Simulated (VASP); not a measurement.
Set up this calculation in VASP 6.6.1, as the native input.

| Item | Value |
| --- | --- |
| Task | single point |
| Functional | PBE |
| Potentials or basis | VASP PAW PBE potentials, release 64 (Te, Mo_sv) |
| Cutoff | 400 eV |
| k mesh | 1 × 1 × 1 |
| Occupations | fermi-dirac, width 0.01 eV |
| Spin | no spin polarisation |
| Dipole correction | no |
| Further INCAR settings | LREAL = Auto; ALGO = Normal; EDIFF = 1e-06; NBANDS = 263 |

The structure of Te35Mo18 (a cell with a defect) lies in POSCAR:

```
Te35Mo18
1.0
   10.4191193500      0.0000000000      0.0000000000
   -5.2095596700      9.0232220400      0.0000000000
    0.0000000000      0.0000000000     13.7729284500
Te Mo
35 18
Direct
    0.1182810772      0.2304727725      0.6174031929
    0.2218844900      0.1103519337      0.1195124193
    0.2222105434      0.1109998175      0.3817916443
    0.1107315274      0.2244742500      0.8802019152
    0.1181896562      0.5538518256      0.6173791602
    0.2210826441      0.4435189539      0.1190196410
    0.2245588474      0.4452590197      0.3816982001
    0.1106860146      0.5522975028      0.8802380731
    0.1109572718      0.8885031272      0.6212068865
    0.2219043633      0.7775250314      0.1195132180
    0.2222457377      0.7772088472      0.3817850372
    0.1109655588      0.8885122149      0.8759791386
    0.4455984102      0.2303858855      0.6173752395
    0.5555333870      0.1107576646      0.1198944731
    0.5545319168      0.1102548508      0.3815197341
    0.4471545186      0.2244316931      0.8802325550
    0.5558929057      0.4435283740      0.1190134695
    0.5541583789      0.4452616795      0.3817007414
    0.4442657139      0.5551232118      0.8867445325
    0.4455579134      0.8811243882      0.6173952062
    0.5558762224      0.7783046864      0.1190105653
    0.5541349360      0.7748378538      0.3817032100
    0.4471586302      0.8886730222      0.8802062716
    0.7776201439      0.2218130055      0.6158184173
    0.8886512732      0.1107311774      0.1198919319
    0.8891410820      0.1102302476      0.3815368692
    0.7776159672      0.2218086833      0.8778740878
    0.7690066190      0.5538605808      0.6174068958
    0.8886836496      0.4438822388      0.1198896085
    0.8891779131      0.4448755646      0.3815364335
    0.7749684366      0.5523051497      0.8802114266
    0.7690282847      0.8812095020      0.6173786520
    0.8890623399      0.7775065236      0.1195210594
    0.8884123246      0.7771747131      0.3817891031
    0.7749817131      0.8887179064      0.8802155652
    0.1114726674      0.2221861538      0.2506425567
    0.2264696559      0.1194735090      0.7485434225
    0.1115018687      0.5552661763      0.2506389990
    0.2321595884      0.4491576271      0.7522520020
    0.1109594636      0.8884706554      0.2511535591
    0.2264106700      0.7729992645      0.7485562012
    0.4441423593      0.2222144142      0.2506351509
    0.5542498758      0.1101042394      0.7472809459
    0.4442952145      0.5551194438      0.2486601170
    0.5503004331      0.4490400416      0.7522501869
    0.4441680185      0.8879143131      0.2506355865
    0.5503411713      0.7672159645      0.7522326888
    0.7776324157      0.2217970467      0.2512138949
    0.8893111249      0.1101416983      0.7472834145
    0.7772116666      0.5552337045      0.2506382003
    0.8892693966      0.4451809988      0.7472824706
    0.7771871916      0.8878971352      0.2506352961
    0.8800008986      0.7730345069      0.7485522079
```

The input as run:

INCAR

```
PREC     = Accurate       # precision mode
ENCUT    = 400            # plane-wave cutoff, eV
EDIFF    = 1E-6           # SCF threshold, eV
ISMEAR   = -1             # smearing method
SIGMA    = 0.01           # smearing width, eV
LREAL    = Auto         
LASPH    = T              # aspherical terms in the spheres
NELM     = 120            # most SCF steps
ALGO     = Normal         # electronic algorithm
ISIF     = 2              # what is computed and relaxed
LWAVE    = F              # write WAVECAR
LCHARG   = T              # write CHGCAR
GGA      = PE             # functional
LELF     = T              # ELF
LVHAR    = T            
NBANDS   = 263            # bands
GGA_COMPAT= F
```

KPOINTS

```
Automatic mesh
0
Gamma
  1 1 1
```

Potentials or basis: VASP PAW PBE potentials, release 64 (Te, Mo_sv).

Run with:

```console
$ cat potpaw_PBE.64/Te/POTCAR potpaw_PBE.64/Mo_sv/POTCAR > POTCAR
$ mpirun -np 1 vasp_gam > vasp.out
```

Results of the run:

```yaml
Pressure: 4.3 GPa
Largest_force: 0.026 eV/Å
Band_gap_on_the_k_mesh: 0.68 eV
```

Caveat: the k points lie up to 0.70 Å⁻¹ apart; spin-orbit coupling is left out, which moves the levels of the heavy elements.

Wall time 15 min on 1 thread of Oxide Virtual Turin-like Processor (shared host), peak memory 0.79 GiB.
